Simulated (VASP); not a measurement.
Runs of VASP 6.6.1 on MoP3. The structure is that of space group Fm-3m (No. 225), or close to it. The cells are those of the table. 

```tsv
task	cell	k mesh	gap on the mesh (eV)	pressure (GPa)	relaxed volume (Å³/atom)
single point	a = 4.261 Å, angles 60.0°, 4 atoms	4 × 4 × 4	none	(a)	-
relaxation of cell and atoms	relaxed from a = 4.261 Å, angles 60.0°, 4 atoms	6 × 6 × 6	none	0.0	13.86
single point	a = 4.752 Å, angles 60.0°, 4 atoms	6 × 6 × 6	none	-24.9	-
relaxation of cell and atoms	relaxed from a = 4.752 Å, angles 60.0°, 4 atoms	4 × 4 × 4	none	0.5	13.63
```

Alike in all rows: level PBE; potentials or basis VASP PAW PBE potentials, release 64 (Mo_sv, P); no spin polarisation; cutoff (eV) 500; smearing gaussian 0.1 eV.

Question: Fill in the values left out.

Answer: (a) -0.1.

Caveats: some runs use coarse meshes; an odd number of electrons without spin polarisation forces a metal; a magnetic or distorted state may lie lower; the cell stands under tension (at least some runs); the volume moved by over 15 % at a fixed basis, so the end points are rough (at least some runs).

A k mesh can miss the band edges, and the runs leave out spin-orbit coupling on Mo.

A gap of «none» marks levels without a gap at the run's occupations.

Wall-clock times with 4 atoms in the input: PBE single point (2 runs), 10 to 12 s each; PBE cell relaxation (2 runs), 47 to 58 s each. They ran on one MPI rank of Intel Xeon 8481C. Launch command: `mpirun -np 1 vasp_std > vasp.out`. This isn't a like-for-like benchmark. The hosts were shared, so the times are rough.
